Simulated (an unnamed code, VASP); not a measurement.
**One calculation of Al12H, two programs**

```
Al H
1.0
     5.63146    0.00000    0.00000
    -2.81573    4.87699    0.00000
     0.00000    0.00000   21.56843
Al H
12 1
Direct
  0.33333 0.16667 0.18546
  0.33333 0.66667 0.18546
  0.83333 0.16667 0.18546
  0.83333 0.66667 0.18546
  0.16667 0.33333 0.29140
  0.16667 0.83333 0.29140
  0.66667 0.33333 0.29140
  0.66667 0.83333 0.29140
  0.00000 0.00000 0.39727
  0.00000 0.50000 0.39727
  0.50000 0.00000 0.39727
  0.50000 0.50000 0.39727
  0.00000 0.00000 0.53636
```

Alike in both runs: task single point; functional PBE; dispersion D3(BJ); k mesh 6 × 6 × 1; occupations gaussian, width 0.1 eV; no spin polarisation.

```csv
,VASP,unnamed code
version,VASP 6.6.1,unnamed code
potentials or method,"VASP PAW PBE potentials, release 64 (Al, H)","scalar-relativistic, plane waves, PAW"
plane-wave cutoff (eV),520,420
valence electrons in the cell,37,37
```

```csv
,VASP,unnamed code,unnamed code less VASP
gap on the k mesh at the Fermi level (eV),none,none,-
rms of the force components (eV/Å),0.260,0.260,-0.0001
```

Atom by atom the forces differ by 0.000 eV/Å (rms over components). A gap of «none» marks a metal or a gap that the smearing closes.

Time and hardware:

|  | VASP | unnamed code |
| --- | --- | --- |
| wall time | not given | 11 s |
| run on | 1 core | 1 thread |
| processor | AMD EPYC 7R13 (Zen 3) | Intel Xeon Platinum 8259CL (Skylake/Cascade Lake) |
| launch command | `mpirun -np 1 vasp_std > vasp.out` | `dft run input.yaml --threads 1 --pin off --max-ram 3072MiB --backend cpu --events-out ev --progress --plain --runs-dir out` |

Each time is that of a single run on a shared host, so it is rough. A run may also have computed things that aren't shown. The unnamed code was a development build. These times show the scale of the cost.
